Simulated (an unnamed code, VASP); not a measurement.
# BP in VASP and in the unnamed code

Contents of INCAR:

```
SYSTEM = BP
  PREC = Accurate
  ENCUT = 420
  EDIFF = 1E-6
  ISMEAR = 0
  SIGMA = 0.02
  LREAL = .FALSE.
  LASPH = .TRUE.
  NELM = 120
  ALGO = Normal
  ISIF = 2
  LWAVE = .FALSE.
  LCHARG = .FALSE.
  LDIPOL = .TRUE.
  IDIPOL = 3
  DIPOL = 0.5 0.5 0.500
  GGA = PE
  NBANDS = 11
  GGA_COMPAT = .FALSE.
  NELMDL = -8
```

File KPOINTS:

```
Automatic mesh
0
G
  12 12 1
  0 0 0
```

POSCAR

```
BP
1.0
    3.1590000000      0.0000000000      0.0000000000
   -1.5795000000      2.7357742506      0.0000000000
    0.0000000000      0.0000000000     28.0000000000
B P
1 1
Direct
    0.3333333333      0.6666666667      0.5051071429
    0.6666666667      0.3333333333      0.4948928571
```

Input for the unnamed code:

```yaml
crystal:
  lattice:
    - [3.159, 0.0, 0.0]
    - [-1.5795, 2.7357742506, 0.0]
    - [0.0, 0.0, 28.0]
  atoms:
    - { symbol: B, position: [0.3333333333, 0.6666666667, 0.5051071429] }
    - { symbol: P, position: [0.6666666667, 0.3333333333, 0.4948928571] }
  periodic: [true, true, false]
basis:
  ecutwfc: 420
kpoints:
  mp_grid: { grid: [12, 12, 1] }
hamiltonian:
  xc: pbe
scf:
  occupations: { method: gaussian, width: 0.02 }
output:
  forces: true
  stress: true
  eigenvalues: true
```

Alike in both runs: task single point; functional PBE; k mesh 12 × 12 × 1; occupations gaussian, width 0.02 eV; no spin polarisation.

|  | VASP | unnamed code |
| --- | --- | --- |
| version | VASP 6.6.1 | unnamed code |
| potentials or method | VASP PAW PBE potentials, release 64 (B, P) | scalar-relativistic, plane waves, PAW |
| plane-wave cutoff (eV) | 420 | 420 |
| valence electrons in the cell | 8 | 8 |

```tsv
	VASP	unnamed code	unnamed code less VASP
gap on the k mesh at the Fermi level (eV)	1.03	1.02	-0.014
least direct gap on the mesh (eV)	1.03	1.02	-0.014
rms of the force components (eV/Å)	0.450	0.448	-0.0015
```

Atom by atom the forces differ by 0.002 eV/Å (rms over components). The functional is the same, so the differences come from potentials, cutoffs and numerics.

Time and hardware:

|  | VASP | unnamed code |
| --- | --- | --- |
| wall time | not given | 3.4 s |
| run on | 1 core | 1 thread |
| processor | Intel Xeon 6975P-C (Granite Rapids) | AMD EPYC 7R43 (Zen 3) |
| launch command | `mpirun -np 1 vasp_std > vasp.out` | `dft run input.yaml --threads 1 --pin off --max-ram 3072MiB --backend cpu --events-out ev --progress --plain --runs-dir out` |

Each run was timed once on a host shared with other jobs, which can slow it. A run may also have computed things that aren't shown. The unnamed code was a development build.
